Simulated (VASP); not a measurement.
# KMgF3 (Pm-3m) in VASP: notebook, part 2 of 3

VASP 6.6.1. Earlier steps stand in the parts before.

## 3. Single point, PBE

This run uses another cell than the first one, of 12.61 Å³/atom.

Contents of INCAR:

```
  ALGO = Normal
  EDIFF = 1E-7
  ENCUT = 520
  GGA = PE
  ISIF = 2
  ISMEAR = -1
  LASPH = True
  LCHARG = True
  LELF = True
  LREAL = False
  LVHAR = True
  LWAVE = False
  NBANDS = 24
  NELM = 60
  PREC = Accurate
  SIGMA = 0.02
```

Contents of KPOINTS:

```
k-points
0
Gamma
  6 6 6
```

Contents of POSCAR:

```
KMgF3
1.0
    3.9802355502      0.0000000000      0.0000000000
    0.0000000000      3.9802355502      0.0000000000
    0.0000000000      0.0000000000      3.9802355502
K Mg F
1 1 3
Direct
    0.5000000000      0.5000000000      0.5000000000
    0.0000000000      0.0000000000      0.0000000000
    0.5000000000      0.0000000000      0.0000000000
    0.0000000000      0.5000000000      0.0000000000
    0.0000000000      0.0000000000      0.5000000000
```

Potentials or basis: VASP PAW PBE potentials, release 64 (K_sv, Mg, F).

Run with:

```
$ cat potpaw_PBE.64/K_sv/POTCAR potpaw_PBE.64/Mg/POTCAR potpaw_PBE.64/F/POTCAR > POTCAR
$ mpirun -np 1 vasp_std > vasp.out
```

OUTCAR:

```text
EDIFF = 1E-7
   ENCUT = 520
   GGA = PE
   ISIF = 2
   ISMEAR = -1
   LASPH = True
   LREAL = False
   NELM = 60
   PREC = Accurate

 ion  position               nearest neighbor table
   1  0.500  0.500  0.500-   3 2.81   4 2.81   5 2.81   3 2.81   4 2.81   3 2.81   5 2.81   3 2.81
                             4 2.81   5 2.81   4 2.81   5 2.81   2 3.45   2 3.45   2 3.45   2 3.45
   2  0.000  0.000  0.000-   3 1.99   4 1.99   5 1.99   5 1.99   4 1.99   3 1.99   1 3.45   1 3.45
                             1 3.45   1 3.45   1 3.45   1 3.45   1 3.45   1 3.45
   3  0.500  0.000  0.000-   2 1.99   2 1.99   1 2.81   1 2.81   1 2.81   1 2.81
   4  0.000  0.500  0.000-   2 1.99   2 1.99   1 2.81   1 2.81   1 2.81   1 2.81
   5  0.000  0.000  0.500-   2 1.99   2 1.99   1 2.81   1 2.81   1 2.81   1 2.81

  LATTYP: Found a simple cubic cell.
 ALAT       =     3.9802355502

  Lattice vectors:

 A1 = (   3.9802355502,   0.0000000000,   0.0000000000)
 A2 = (   0.0000000000,   3.9802355502,   0.0000000000)
 A3 = (   0.0000000000,   0.0000000000,   3.9802355502)

Analysis of symmetry for initial positions (statically):
=====================================================================
 Subroutine PRICEL returns:
 Original cell was already a primitive cell.

 Routine SETGRP: Setting up the symmetry group for a
 simple cubic supercell.

 Subroutine GETGRP returns: Found 48 space group operations
 (whereof 48 operations were pure point group operations)
 out of a pool of 48 trial point group operations.

The static configuration has the point symmetry O_h .

Analysis of symmetry for dynamics (positions and initial velocities):
=====================================================================
 Subroutine PRICEL returns:
 Original cell was already a primitive cell.

 Routine SETGRP: Setting up the symmetry group for a
 simple cubic supercell.

 Subroutine GETGRP returns: Found 48 space group operations
 (whereof 48 operations were pure point group operations)
 out of a pool of 48 trial point group operations.

The dynamic configuration has the point symmetry O_h .

 Subroutine INISYM returns: Found 48 space group operations
 (whereof 48 operations are pure point group operations),
 and found     1 'primitive' translations

----------------------------------------------------------------------------------------

                                     Primitive cell

  volume of cell :      63.0560

  direct lattice vectors                    reciprocal lattice vectors
     3.980235550  0.000000000  0.000000000     0.251241412  0.000000000  0.000000000
     0.000000000  3.980235550  0.000000000     0.000000000  0.251241412  0.000000000
     0.000000000  0.000000000  3.980235550     0.000000000  0.000000000  0.251241412

  length of vectors
     3.980235550  3.980235550  3.980235550     0.251241412  0.251241412  0.251241412

  position of ions in fractional coordinates (direct lattice)
     0.500000000  0.500000000  0.500000000
     0.000000000  0.000000000  0.000000000
     0.500000000  0.000000000  0.000000000
     0.000000000  0.500000000  0.000000000
     0.000000000  0.000000000  0.500000000

  ion indices of the primitive-cell ions
   primitive index   ion index
[... 29 lines left out ...]

 Found     20 irreducible k-points:

 Following reciprocal coordinates:
            Coordinates               Weight
  0.000000  0.000000  0.000000      1.000000
  0.166667  0.000000  0.000000      6.000000
  0.333333  0.000000  0.000000      6.000000
  0.500000  0.000000  0.000000      3.000000
  0.166667  0.166667  0.000000     12.000000
  0.333333  0.166667  0.000000     24.000000
[... 12 lines left out ...]
  0.500000  0.500000  0.333333      6.000000
  0.500000  0.500000  0.500000      1.000000
   k-points           NKPTS =     20   k-points in BZ     NKDIM =     20   number of bands    NBANDS=     24
   number of dos      NEDOS =    301   number of ions     NIONS =      5
   total plane-waves  NPLWV =  27000
   dimension x,y,z NGX =    30 NGY =   30 NGZ =   30
   dimension x,y,z NGXF=    60 NGYF=   60 NGZF=   60
   ions per type =               1   1   3
   NGX,Y,Z   is equivalent  to a cutoff of  12.53, 12.53, 12.53 a.u.
   NGXF,Y,Z  is equivalent  to a cutoff of  25.06, 25.06, 25.06 a.u.
 SYSTEM =  unknown system
   PREC   = accura    normal or accurate (medium, high low for compatibility)
   ISTART =      0    job   : 0-new  1-cont  2-samecut
   ICHARG =      2    charge: 1-file 2-atom 10-const
   ISPIN  =      1    spin polarized calculation?
   LNONCOLLINEAR =      F non collinear calculations
   LSORBIT =      F    spin-orbit coupling
   LASPH  =      T    aspherical Exc in radial PAW
   ENCUT  =  520.0 eV  38.22 Ry    6.18 a.u.   7.40  7.40  7.40*2*pi/ulx,y,z
   NELM   =     60;   NELMIN=  2; NELMDL= -5     # of ELM steps
   EDIFF  = 0.1E-06   stopping-criterion for ELM
   LREAL  =      F    real-space projection
   EDIFFG = 0.1E-05   stopping-criterion for IOM
   NSW    =      0    number of steps for IOM
   IBRION =     -1    ionic relax: 0-MD 1-quasi-New 2-CG
   NFREE  =      0    steps in history (QN), initial steepest desc. (CG)
   ISIF   =      2    stress and relaxation
   ISYM   =      2    0-nonsym 1-usesym 2-fastsym
   POTIM  = 0.5000    time-step for ionic-motion
   TEBEG  =    0.0;   TEEND  =   0.0 temperature during run
   PSTRESS=    0.0 pullay stress
   NELECT =      32.0000    total number of electrons
   NUPDOWN=      -1.0000    fix difference up-down
   EMIN   =  10.00;   EMAX   =-10.00  energy-range for DOS
   EFERMI =   0.00;   METHOD = LEGACY
   ISMEAR =    -1;   SIGMA  =   0.02  broadening in eV -4-tet -1-fermi 0-gaus
   EFERMI_NEDOS =   21; number of points for ismear=-14 and -15
   IALGO  =     38    algorithm
   IMIX   =      4    mixing-type and parameters
     AMIX     =   0.40;   BMIX     =  1.00
     AMIX_MAG =   1.60;   BMIX_MAG =  1.00
  volume/ion in A,a.u.               =      12.61        85.10
  Fermi-wavevector in a.u.,A,eV,Ry     =   1.305818  2.467639 23.200126  1.705161
  Thomas-Fermi vector in A             =   2.436662
   LORBIT       =      0    0 simple, 1 ext, 2 COOP (PROOUT), +10 PAW based schemes
   GGA     = PE    functional components
   LHFCALC =     F    Hartree Fock is set to
   AEXX    =    0.0000 exact exchange contribution
   IVDW    =     0    specifies the selected vdW correction
   LEPSILON=     F    determine dielectric tensor
   LRPA    =     F    only Hartree local field effects (RPA)
 non-spin polarized calculation
  energy-cutoff  :      520.00
  volume of cell :       63.06
 maximum number of plane-waves:      1743
 NGX is ok and might be reduce to    30

 number of electron      31.9999959 magnetization

 Free energy of the ion-electron system (eV)
  ---------------------------------------------------
  ext. energy  EPLUGINS =         0.00000000
  ---------------------------------------------------
  free energy    TOTEN  =       -24.40805975 eV

  energy without entropy =      -24.40805975  energy(sigma->0) =      -24.40805975

 E-fermi :  -1.0610     XC(G=0):  -9.7053

 val. band max:       -1.5796766619   @ k =   0.5000   0.5000   0.5000
 cond. band min:       5.7577089816   @ k =   0.0000   0.0000   0.0000
 fundamental gap:      7.3373856434
 Fermi energy:        -1.0609638441

 k-point     1 :       0.0000    0.0000    0.0000
  band No.  band energies     occupation
      1     -27.2246      2.00000
      2     -21.7101      2.00000
      3     -21.0510      2.00000
      4     -21.0510      2.00000
      5     -10.7174      2.00000
      6     -10.7174      2.00000
[... 529 lines left out ...]
     23      13.6258      0.00000
     24      13.6258      0.00000

------------------------ aborting loop because EDIFF is reached ----------------------------------------

  FORCE on cell =-STRESS in cart. coord.  units (eV):
  Direction    XX          YY          ZZ          XY          YZ          ZX
  --------------------------------------------------------------------------------------
  -------------------------------------------------------------------------------------
  Total        1.4695255      1.4695255      1.4695255      0.0000000     -0.0000000      0.0000000
  in kB       37.3388880     37.3388880     37.3388880      0.0000000     -0.0000000      0.0000000
  external PRESSURE =      37.3388880 kB  Pullay stress =       0.0000000 kB

 VOLUME and BASIS-vectors are now :
 -----------------------------------------------------------------------------
  energy-cutoff  :      520.00
  volume of cell :       63.06
      direct lattice vectors                 reciprocal lattice vectors
     3.980235550  0.000000000  0.000000000     0.251241412  0.000000000  0.000000000
     0.000000000  3.980235550  0.000000000     0.000000000  0.251241412  0.000000000
     0.000000000  0.000000000  3.980235550     0.000000000  0.000000000  0.251241412

 POSITION                                       TOTAL-FORCE (eV/Angst)
 -----------------------------------------------------------------------------------
      1.99012      1.99012      1.99012         0.000000      0.000000      0.000000
      0.00000      0.00000      0.00000         0.000000      0.000000      0.000000
      1.99012      0.00000      0.00000         0.000000      0.000000      0.000000
      0.00000      1.99012      0.00000         0.000000      0.000000      0.000000
      0.00000      0.00000      1.99012         0.000000      0.000000      0.000000
 -----------------------------------------------------------------------------------
    total drift:                                0.000000     -0.000000      0.000000

  FREE ENERGIE OF THE ION-ELECTRON SYSTEM (eV)
  ---------------------------------------------------
  free  energy   TOTEN  =       -24.4080597527 eV

  energy  without entropy=      -24.4080597527  energy(sigma->0) =      -24.40805975
```

OSZICAR:

```text
N       E                     dE             d eps       ncg     rms          rms(c)
DAV:   1     0.217413839406E+03    0.21741E+03   -0.17454E+04  1000   0.128E+03
DAV:   2    -0.148691524538E+02   -0.23228E+03   -0.22590E+03  1224   0.340E+02
DAV:   3    -0.260814128114E+02   -0.11212E+02   -0.11153E+02  1352   0.692E+01
DAV:   4    -0.266144040249E+02   -0.53299E+00   -0.53293E+00  1296   0.902E+00
DAV:   5    -0.266169983338E+02   -0.25943E-02   -0.25943E-02  1280   0.718E-01    0.902E+00
DAV:   6    -0.244049580087E+02    0.22120E+01   -0.71486E+00  1136   0.191E+01    0.406E+00
DAV:   7    -0.244081457157E+02   -0.31877E-02   -0.32472E-01  1112   0.296E+00    0.240E+00
DAV:   8    -0.244085792004E+02   -0.43348E-03   -0.74426E-02  1176   0.244E+00    0.333E-01
DAV:   9    -0.244077997941E+02    0.77941E-03   -0.17346E-02  1192   0.908E-01    0.152E-01
DAV:  10    -0.244080713663E+02   -0.27157E-03   -0.10498E-03  1152   0.215E-01    0.897E-02
DAV:  11    -0.244080745768E+02   -0.32105E-05   -0.42881E-05  1184   0.556E-02    0.416E-02
DAV:  12    -0.244080594307E+02    0.15146E-04   -0.63503E-05  1128   0.532E-02    0.305E-03
DAV:  13    -0.244080597243E+02   -0.29359E-06   -0.16148E-06  1248   0.825E-03    0.132E-03
DAV:  14    -0.244080597527E+02   -0.28415E-07   -0.23726E-07  1064   0.343E-03
   1 F= -.24408060E+02 E0= -.24408060E+02  d E =-.317910E-12
```

stdout:

```text
POSCAR found type information on POSCAR K MgF
 POSCAR found :  3 types and       5 ions
 scaLAPACK will be used
 LDA part: xc-table for (Slater+PW92), standard interpolation
 POSCAR, INCAR and KPOINTS ok, starting setup
 FFT: planning ... GRIDC
 FFT: planning ... GRID_SOFT
 FFT: planning ... GRID
 WAVECAR not read
 entering main loop
```

It took 30 s on 1 thread of Intel Xeon Platinum 8259CL at 2.50GHz (Skylake/Cascade Lake), shared host; peak memory 0.17 GiB.

Results:

* Free energy: -24.4081 eV
* Pressure: 3.7 GPa
* Band gap on the k mesh: 7.34 eV (least direct gap 7.66 eV)

Caveat: the cell stands under pressure.

## 4. Single point, LDA

This run uses another cell than the first one, of 12.61 Å³/atom.

Contents of INCAR:

```
PREC = Accurate ; ENCUT = 520
EDIFF = 1E-6 ; ISMEAR = 0
SIGMA = 0.01 ; LREAL = F
LASPH = T ; NELM = 80
ALGO = Normal ; ISIF = 2
LWAVE = F ; LCHARG = T
GGA = CA ; LELF = T
LVHAR = T ; NBANDS = 24
```

Contents of KPOINTS:

```
regular mesh
0
Gamma
  6 6 6
```

POSCAR is that of step 3.

Potentials or basis: VASP PAW LDA potentials, release 64 (K_sv, Mg, F).

Run with:

```
$ cat potpaw_LDA.64/K_sv/POTCAR potpaw_LDA.64/Mg/POTCAR potpaw_LDA.64/F/POTCAR > POTCAR
$ mpirun -np 1 vasp_std > vasp.out
```

It took 24 s on 1 thread of Intel Xeon Platinum 8259CL at 2.50GHz (Skylake/Cascade Lake), shared host; peak memory 0.16 GiB.

It converged, with:

```yaml
Free_energy: -27.0747 eV
Pressure: -5.0 GPa
Band_gap_on_the_k_mesh: 6.99 eV (least direct gap 7.31 eV)
```

Levels at points of the mesh, in eV from the valence-band top:
```
           k point  band 14  band 15  band 16  band 17  band 18  band 19
(0.00, 0.00, 0.00)    -0.33    -0.33    -0.33     6.99     9.78     9.78
(0.50, 0.00, 0.00)    -0.89    -0.55    -0.55     9.81    10.17    10.87
(0.50, 0.50, 0.00)    -0.92    -0.92    -0.02    10.71    11.45    12.30
(0.50, 0.50, 0.50)     0.00     0.00     0.00    10.19    10.19    10.19
```

Caveat: the cell stands under tension. A k mesh can miss the band edges.

(Continued in part 3 of 3.)
